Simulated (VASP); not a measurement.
# MgTi23HO48 (a cell with a defect) in VASP: single point with PBE

Aim: the single point of MgTi23HO48 (a cell with a defect) with PBE.

All numbers are computed with VASP 6.6.1; they aren't measurements. Logs are shortened: lines on timing, memory, paths and dates and some standing lists are left out, and cuts for length are marked.

### Step 1. The cell of the first run

The cell holds a defect, 73 atoms: a = 9.187 Å, b = 9.187 Å, c = 8.876 Å, α = 90.00°, β = 90.00°, γ = 90.00°.

### Step 2. Single point, PBE

Input file INCAR:

```
SYSTEM = MgTi23HO48
  ALGO = Normal
  EDIFF = 1E-6
  ENCUT = 520
  GGA = PE
  GGA_COMPAT = .FALSE.
  ISIF = 2
  ISMEAR = 0
  ISYM = 0
  LASPH = .TRUE.
  LCHARG = .TRUE.
  LELF = .TRUE.
  LREAL = Auto
  LVHAR = .TRUE.
  LWAVE = .FALSE.
  NBANDS = 326
  NELECT = 568.0
  NELM = 120
  PREC = Accurate
  SIGMA = 0.01
```

Input file KPOINTS:

```
k-points
0
G
  1 1 1
  0 0 0
```

Input file POSCAR:

```
MgTi23HO48
1.0
    9.1874000000      0.0000000000      0.0000000000
    0.0000000000      9.1874000000      0.0000000000
    0.0000000000      0.0000000000      8.8761000000
H O Ti Mg
1 48 23 1
Direct
    0.6996188179      0.4800465947      0.1519016891
    0.6183316853      0.4107872767      0.1565277018
    0.6500967679      0.6525367254     -0.0007051872
    0.6553762620      0.6593223218      0.3302726503
    0.8958260397      0.5934431266      0.1643253227
    0.8530934073      0.3449354141     -0.0026635224
    0.8494799823      0.3438329002      0.3286511263
    0.3961124544      0.5978002726      0.1547323094
    0.6044709959      0.4003958843      0.5061490660
    0.5989119732      0.4029686283      0.8299532214
    0.6502053000      0.1532910254     -0.0024854916
    0.6484232325      0.1516532727      0.3328902977
    0.3515837850      0.3436947223     -0.0012448337
    0.3471326041      0.3427631501      0.3325413676
    0.8990962465      0.5950257073      0.4986031011
    0.8993127704      0.5953728557      0.8306068775
    0.1002843006      0.4037766482      0.1638884690
    0.5992393668      0.9051966074      0.1630446373
    0.3994831312      0.6006172506      0.5070558693
    0.3992866866      0.5985097015      0.8292960196
    0.8500309929      0.8463167191     -0.0044666299
    0.8520035867      0.8489350037      0.3330926997
    0.9022051605      0.0933286463      0.1628488798
    0.4002649764      0.0967542279      0.1655282974
    0.6506597801      0.6529096627      0.6664867774
    0.3465319679      0.8501621107     -0.0030660315
    0.3478245272      0.8456437612      0.3291974959
    0.8527604756      0.3449959975      0.6662674087
    0.1470693940      0.6547854494     -0.0048295629
    0.1493366536      0.6509699051      0.3320225368
    0.0979414968      0.4015930020      0.4970465526
    0.1011901326      0.4032836548      0.8319058773
    0.5961965613      0.9011668042      0.4973283568
    0.5979290713      0.9016775296      0.8323290541
    0.9035686515      0.0969240186      0.4947128160
    0.8997913332      0.0969499840      0.8330038365
    0.3999606227      0.0964230005      0.4990411105
    0.4027213055      0.0987068286      0.8308133867
    0.6543433322      0.1493073293      0.6628181134
    0.3477486463      0.3467420756      0.6646319735
    0.0990562987      0.9006476948      0.1633545717
    0.1504004074      0.1506288095     -0.0022131735
    0.1515394327      0.1513383363      0.3299266119
    0.8473903730      0.8475646863      0.6628267244
    0.0998558199      0.9030596700      0.5015186809
    0.0972672721      0.9037108532      0.8293034632
    0.3468876217      0.8495038760      0.6664411730
    0.1489431000      0.6538429962      0.6647254715
    0.1513859096      0.1527943221      0.6653851605
    0.4826392481      0.5025824977     -0.0110724242
    0.7528530474      0.2268373590      0.1737675220
    0.7496752704      0.7610488866      0.1783578457
    0.0008109952      0.5019347490      0.0102509462
   -0.0043216451      0.4988272395      0.3436601871
    0.7510826247      0.2591697135      0.5060552339
    0.7519469507      0.2576264300      0.8429519475
    0.7424544124      0.7441623955      0.5052630230
    0.7433590222      0.7451860366      0.8446845338
    0.2524432502      0.2560128156      0.1766392216
    0.2510243905      0.7371215887      0.1722710820
    0.4996866322      0.4923007415      0.6586598220
    0.4936085413      0.0006639069      0.0084068877
    0.4933292645     -0.0011549590      0.3443653534
    0.2500487574      0.2530218869      0.5050062592
    0.2396348595      0.2408398037      0.8366611499
    0.0037587391      0.5043489094      0.6779028560
    0.2605144039      0.7445791647      0.5069716550
    0.2471352893      0.7607048176      0.8357951631
    0.0033105445     -0.0067034091      0.0020361317
    0.0132760263     -0.0078269818      0.3413742370
    0.5085265340      0.0054465585      0.6764421520
   -0.0183330568      0.0011501360      0.6663039866
    0.5001177140      0.5011185862      0.3308156458
```

Potentials or basis: VASP PAW PBE potentials, release 64 (H, O, Ti_sv, Mg).

Command:

```
$ cat potpaw_PBE.64/H/POTCAR potpaw_PBE.64/O/POTCAR potpaw_PBE.64/Ti_sv/POTCAR potpaw_PBE.64/Mg/POTCAR > POTCAR
$ mpirun -np 1 vasp_gam > vasp.out
```

OUTCAR:

```text
SYSTEM = MgTi23HO48
   EDIFF = 1E-6
   ENCUT = 520
   GGA = PE
   ISIF = 2
   ISMEAR = 0
   ISYM = 0
   LASPH = .TRUE.
   LREAL = Auto
   NELECT = 568.0
   NELM = 120
   PREC = Accurate

 ion  position               nearest neighbor table
   1  0.700  0.480  0.152-   2 0.98
   2  0.618  0.411  0.157-   1 0.98  73 2.06  51 2.10  50 2.12
   3  0.650  0.653  0.999-  58 1.83  50 2.07  52 2.09
   4  0.655  0.659  0.330-  52 1.86  57 1.91  73 2.04
   5  0.896  0.593  0.164-  53 1.87  54 2.03  52 2.05
   6  0.853  0.345  0.997-  56 1.84  53 1.98  51 2.12
   7  0.849  0.344  0.329-  51 1.96  54 1.96  55 1.98
   8  0.396  0.598  0.155-  60 1.85  50 1.89  73 2.04
[... 39 lines left out ...]
  48  0.149  0.654  0.665-  66 1.92  67 1.93  68 2.02
  49  0.151  0.153  0.665-  65 1.90  64 1.92  72 2.09
  50  0.483  0.503  0.989-  20 1.84   8 1.89  13 1.89  10 1.99   3 2.07   2 2.12  73 3.04
  51  0.753  0.227  0.174-  12 1.84  23 1.84  11 1.95   7 1.96   2 2.10   6 2.12
  52  0.750  0.761  0.178-  22 1.85   4 1.86  18 1.92  21 2.02   5 2.05   3 2.09  57 2.91
  53  0.001  0.502  0.010-   5 1.87  17 1.87  29 1.95   6 1.98  16 2.04  32 2.04
  54  0.996  0.499  0.344-  15 1.86  31 1.88   7 1.96  30 1.99   5 2.03  17 2.06
  55  0.751  0.259  0.506-   9 1.87  28 1.88  39 1.94   7 1.98  35 2.05  12 2.06
  56  0.752  0.258  0.843-   6 1.84  11 1.92  10 1.94  28 1.99  36 2.01  39 2.09
  57  0.742  0.744  0.505-  25 1.86   4 1.91  44 1.95  33 1.97  15 1.99  22 2.07  52 2.91
  58  0.743  0.745  0.845-   3 1.83  21 1.90  34 1.97  25 1.99  16 1.99  44 2.10
  59  0.252  0.256  0.177-  14 1.82  43 1.91  17 1.95  13 1.99  24 2.00  42 2.08  64 2.91
  60  0.251  0.737  0.172-   8 1.85  30 1.87  27 1.93  29 1.99  41 2.05  26 2.07
  61  0.500  0.492  0.659-   9 1.86  19 1.91  40 1.93  10 1.95  20 2.02  25 2.03  73 2.91
  62  0.494  0.001  0.008-  24 1.86  18 1.90  26 1.94  38 2.00  11 2.01  34 2.05
  63  0.493  0.999  0.344-  37 1.85  33 1.88  27 1.95  12 2.00  24 2.01  18 2.07
  64  0.250  0.253  0.505-  40 1.89  49 1.92  14 1.95  31 1.95  37 1.99  43 2.03  59 2.91
  65  0.240  0.241  0.837-  42 1.85  49 1.90  32 1.96  38 1.99  13 2.01  40 2.07
  66  0.004  0.504  0.678-  16 1.86  32 1.88  48 1.92  28 2.02  15 2.04  31 2.05
  67  0.261  0.745  0.507-  19 1.84  47 1.89  48 1.93  27 2.00  30 2.05  45 2.07
  68  0.247  0.761  0.836-  26 1.89  46 1.90  47 1.94  29 1.95  48 2.02  20 2.04
  69  0.003  0.993  0.002-  41 1.88  23 1.94  46 1.94  21 1.95  42 1.98  36 2.02
  70  0.013  0.992  0.341-  45 1.82  43 1.94  35 1.95  41 1.96  22 1.98  23 2.10  72 2.90
  71  0.509  0.005  0.676-  34 1.87  39 1.89  38 1.89  33 2.02  37 2.04  47 2.07
  72  0.982  0.001  0.666-  44 1.87  36 1.88  35 1.90  46 2.01  45 2.03  49 2.09  70 2.90
  73  0.500  0.501  0.331-  14 2.02  19 2.03   8 2.04   4 2.04   9 2.05   2 2.06  61 2.91  50 3.04

IMPORTANT INFORMATION: All symmetrisations will be switched off!
NOSYMM: (Re-)initialisation of all symmetry stuff for point group C_1.

----------------------------------------------------------------------------------------

                                     Primitive cell

  volume of cell :     749.2167

  direct lattice vectors                    reciprocal lattice vectors
     9.187400000  0.000000000  0.000000000     0.108844722  0.000000000  0.000000000
     0.000000000  9.187400000  0.000000000     0.000000000  0.108844722  0.000000000
     0.000000000  0.000000000  8.876100000     0.000000000  0.000000000  0.112662093

  length of vectors
     9.187400000  9.187400000  8.876100000     0.108844722  0.108844722  0.112662093

  position of ions in fractional coordinates (direct lattice)
     0.699618818  0.480046595  0.151901689
     0.618331685  0.410787277  0.156527702
     0.650096768  0.652536725  0.999294813
     0.655376262  0.659322322  0.330272650
     0.895826040  0.593443127  0.164325323
     0.853093407  0.344935414  0.997336478
[... 65 lines left out ...]
     0.981666943  0.001150136  0.666303987
     0.500117714  0.501118586  0.330815646

  ion indices of the primitive-cell ions
   primitive index   ion index
                 1           1
                 2           2
                 3           3
                 4           4
                 5           5
                 6           6
[... 65 lines left out ...]
                72          72
                73          73

----------------------------------------------------------------------------------------

 KPOINTS: k-points

Automatic generation of k-mesh.
 Grid dimensions read from file:
 generate k-points for:    1    1    1

 Generating k-lattice:

  Cartesian coordinates                     Fractional coordinates (reciprocal lattice)
     0.108844722  0.000000000  0.000000000     1.000000000  0.000000000  0.000000000
     0.000000000  0.108844722  0.000000000     0.000000000  1.000000000  0.000000000
     0.000000000  0.000000000  0.112662093     0.000000000  0.000000000  1.000000000

  Length of vectors
     0.108844722  0.108844722  0.112662093

  Shift w.r.t. Gamma in fractional coordinates (k-lattice)
     0.000000000  0.000000000  0.000000000

 Subroutine IBZKPT returns following result:
 ===========================================

 Found      1 irreducible k-points:

 Following reciprocal coordinates:
            Coordinates               Weight
  0.000000  0.000000  0.000000      1.000000
   k-points           NKPTS =      1   k-points in BZ     NKDIM =      1   number of bands    NBANDS=    326
   number of dos      NEDOS =    301   number of ions     NIONS =     73
   total plane-waves  NPLWV = 343000
   dimension x,y,z NGX =    70 NGY =   70 NGZ =   70
   dimension x,y,z NGXF=   140 NGYF=  140 NGZF=  140
   ions per type =               1  48  23   1
   NGX,Y,Z   is equivalent  to a cutoff of  12.67, 12.67, 13.11 a.u.
   NGXF,Y,Z  is equivalent  to a cutoff of  25.33, 25.33, 26.22 a.u.
 SYSTEM =  MgTi23HO48
   PREC   = accura    normal or accurate (medium, high low for compatibility)
   ISTART =      0    job   : 0-new  1-cont  2-samecut
   ICHARG =      2    charge: 1-file 2-atom 10-const
   ISPIN  =      1    spin polarized calculation?
   LNONCOLLINEAR =      F non collinear calculations
   LSORBIT =      F    spin-orbit coupling
   LASPH  =      T    aspherical Exc in radial PAW
   ENCUT  =  520.0 eV  38.22 Ry    6.18 a.u.  17.08 17.08 16.50*2*pi/ulx,y,z
   NELM   =    120;   NELMIN=  2; NELMDL= -5     # of ELM steps
   EDIFF  = 0.1E-05   stopping-criterion for ELM
   LREAL  =      T    real-space projection
   EDIFFG = 0.1E-04   stopping-criterion for IOM
   NSW    =      0    number of steps for IOM
   IBRION =     -1    ionic relax: 0-MD 1-quasi-New 2-CG
   NFREE  =      0    steps in history (QN), initial steepest desc. (CG)
   ISIF   =      2    stress and relaxation
   ISYM   =      0    0-nonsym 1-usesym 2-fastsym
   POTIM  = 0.5000    time-step for ionic-motion
   TEBEG  =    0.0;   TEEND  =   0.0 temperature during run
   PSTRESS=    0.0 pullay stress
   NELECT =     568.0000    total number of electrons
   NUPDOWN=      -1.0000    fix difference up-down
   EMIN   =  10.00;   EMAX   =-10.00  energy-range for DOS
   EFERMI =   0.00;   METHOD = LEGACY
   ISMEAR =     0;   SIGMA  =   0.01  broadening in eV -4-tet -1-fermi 0-gaus
   EFERMI_NEDOS =   21; number of points for ismear=-14 and -15
   IALGO  =     38    algorithm
   IMIX   =      4    mixing-type and parameters
     AMIX     =   0.40;   BMIX     =  1.00
     AMIX_MAG =   1.60;   BMIX_MAG =  1.00
  volume/ion in A,a.u.               =      10.26        69.26
  Fermi-wavevector in a.u.,A,eV,Ry     =   1.492755  2.820897 30.318090  2.228317
  Thomas-Fermi vector in A             =   2.605242
   LORBIT       =      0    0 simple, 1 ext, 2 COOP (PROOUT), +10 PAW based schemes
   GGA     = PE    functional components
   LHFCALC =     F    Hartree Fock is set to
   AEXX    =    0.0000 exact exchange contribution
   IVDW    =     0    specifies the selected vdW correction
   LEPSILON=     F    determine dielectric tensor
   LRPA    =     F    only Hartree local field effects (RPA)
 non-spin polarized calculation
 Gauss-broadening in eV      SIGMA  =   0.01
  energy-cutoff  :      520.00
  volume of cell :      749.22
 maximum number of plane-waves:     10099
 NGX is ok and might be reduce to    70
   NGX = 35   NGY = 35   NGZ = 33

 number of electron     568.0000016 magnetization

 Free energy of the ion-electron system (eV)
  ---------------------------------------------------
  ext. energy  EPLUGINS =         0.00000000
  ---------------------------------------------------
  free energy    TOTEN  =      -632.41616631 eV

  energy without entropy =     -632.41616631  energy(sigma->0) =     -632.41616631

 E-fermi :   4.8294     XC(G=0): -11.3865

 val. band max:        4.7363728978   @ k =   0.0000   0.0000   0.0000
 cond. band min:       6.8094884872   @ k =   0.0000   0.0000   0.0000
 fundamental gap:      2.0731155894
 Fermi energy:         4.8294383030

 k-point     1 :       0.0000    0.0000    0.0000
  band No.  band energies     occupation
      1     -52.1419      2.00000
      2     -52.1409      2.00000
      3     -52.1165      2.00000
      4     -52.1083      2.00000
      5     -52.1068      2.00000
      6     -52.1051      2.00000
[... 288 lines left out ...]
    295       7.1543      0.00000
    296       7.1647      0.00000
 [bands above 296 left out]

------------------------ aborting loop because EDIFF is reached ----------------------------------------

  FORCE on cell =-STRESS in cart. coord.  units (eV):
  Direction    XX          YY          ZZ          XY          YZ          ZX
  --------------------------------------------------------------------------------------
  -------------------------------------------------------------------------------------
  Total       46.6546125     50.5805634     50.3661644     -2.0321994     -0.3244168     -0.3874845
  in kB       99.7694854    108.1650134    107.7065276     -4.3457973     -0.6937555     -0.8286240
  external PRESSURE =     105.2136755 kB  Pullay stress =       0.0000000 kB

 VOLUME and BASIS-vectors are now :
 -----------------------------------------------------------------------------
  energy-cutoff  :      520.00
  volume of cell :      749.22
      direct lattice vectors                 reciprocal lattice vectors
     9.187400000  0.000000000  0.000000000     0.108844722  0.000000000  0.000000000
     0.000000000  9.187400000  0.000000000     0.000000000  0.108844722  0.000000000
     0.000000000  0.000000000  8.876100000     0.000000000  0.000000000  0.112662093

 POSITION                                       TOTAL-FORCE (eV/Angst)
 -----------------------------------------------------------------------------------
      6.42768      4.41038      1.34829         0.078034      0.066132      0.003112
      5.68086      3.77407      1.38936        -0.072967     -0.034967      0.023587
      5.97270      5.99512      8.86984        -0.036717     -0.038430      0.049327
      6.02120      6.05746      2.93153        -0.079840     -0.078318     -0.001916
      8.23031      5.45220      1.45857        -0.029687      0.022693      0.018540
      7.83771      3.16906      8.85246         0.030442      0.025101      0.044823
[... 65 lines left out ...]
      9.01897      0.01057      5.91418         0.046740      0.015994      0.010412
      4.59478      4.60398      2.93635        -0.007196     -0.006123     -0.010551
 -----------------------------------------------------------------------------------
    total drift:                                0.014603      0.018165     -0.000233

  FREE ENERGIE OF THE ION-ELECTRON SYSTEM (eV)
  ---------------------------------------------------
  free  energy   TOTEN  =      -632.4161663105 eV

  energy  without entropy=     -632.4161663105  energy(sigma->0) =     -632.41616631
```

Wall time 20 min (1 thread of Intel Xeon 8259CL, shared host); peak memory 0.75 GiB.

What came out:

```
Free energy   : -632.4162 eV
Largest force : 0.117 eV/Å
```

Forces on the atoms (eV/Å):
```
H    0.078  0.066  0.003
O   -0.073 -0.035  0.024
O   -0.037 -0.038  0.049
O   -0.080 -0.078 -0.002
O   -0.030  0.023  0.019
O    0.030  0.025  0.045
O    0.010  0.011 -0.008
O    0.029 -0.025  0.047
O   -0.025  0.024 -0.055
O    0.009 -0.002  0.002
O   -0.023 -0.023 -0.005
O   -0.034 -0.021  0.036
O   -0.004 -0.010 -0.001
O    0.081  0.078  0.031
O   -0.026  0.024  0.027
O   -0.028  0.026  0.020
O    0.010 -0.009  0.021
O    0.006 -0.006  0.018
O    0.035 -0.035 -0.044
O   -0.038  0.033 -0.043
O    0.013  0.009  0.003
O    0.028  0.024  0.029
O    0.022 -0.020  0.013
O   -0.025  0.026  0.019
O   -0.029 -0.025  0.027
O    0.007  0.006  0.024
O    0.006  0.006  0.003
O    0.035  0.027  0.019
O   -0.008 -0.006  0.000
O   -0.023 -0.018  0.019
O    0.012 -0.013  0.020
O    0.012 -0.010  0.017
O    0.019 -0.019  0.022
O    0.018 -0.021  0.021
O   -0.032  0.033 -0.021
O   -0.021  0.022  0.020
O   -0.028  0.025  0.034
O   -0.016  0.021  0.010
O    0.010  0.007  0.007
O    0.006  0.011  0.028
O    0.034 -0.033  0.015
O   -0.023 -0.022  0.039
O   -0.015 -0.012  0.011
O   -0.009 -0.018  0.005
O    0.045 -0.040  0.034
O    0.005 -0.002 -0.018
O    0.032  0.037  0.005
O   -0.005  0.000  0.004
O   -0.037 -0.038 -0.009
Ti   0.060 -0.026  0.049
Ti  -0.011  0.047 -0.028
Ti   0.013 -0.008 -0.059
Ti  -0.004 -0.017 -0.032
Ti   0.011  0.006 -0.041
Ti   0.014 -0.035 -0.033
Ti  -0.021 -0.024 -0.047
Ti   0.027  0.017 -0.017
Ti   0.019  0.007 -0.046
Ti   0.001 -0.027 -0.060
Ti  -0.018  0.043 -0.018
Ti  -0.007  0.028  0.019
Ti   0.022  0.010 -0.033
Ti   0.011  0.000 -0.056
Ti  -0.001 -0.015 -0.017
Ti   0.032  0.005 -0.015
Ti  -0.007 -0.031 -0.034
Ti  -0.046  0.038 -0.029
Ti  -0.007 -0.028 -0.014
Ti  -0.005  0.019 -0.006
Ti  -0.029  0.022 -0.032
Ti  -0.019 -0.023 -0.033
Ti   0.047  0.016  0.010
Mg  -0.007 -0.006 -0.011
```

Levels at points of the mesh, in eV from the Fermi level:
| k point | band 282 | band 283 | band 284 | band 285 | band 286 | band 287 |
| --- | --- | --- | --- | --- | --- | --- |
| (0.00, 0.00, 0.00) | -0.68 | -0.63 | -0.09 | 1.98 | 2.03 | 2.14 |

Caveat: the k points lie up to 0.71 Å⁻¹ apart; the cell carries a net charge on a neutralising background, which shifts energy and pressure; the cell is charged against a uniform background, so pressure and absolute levels hang on convention.
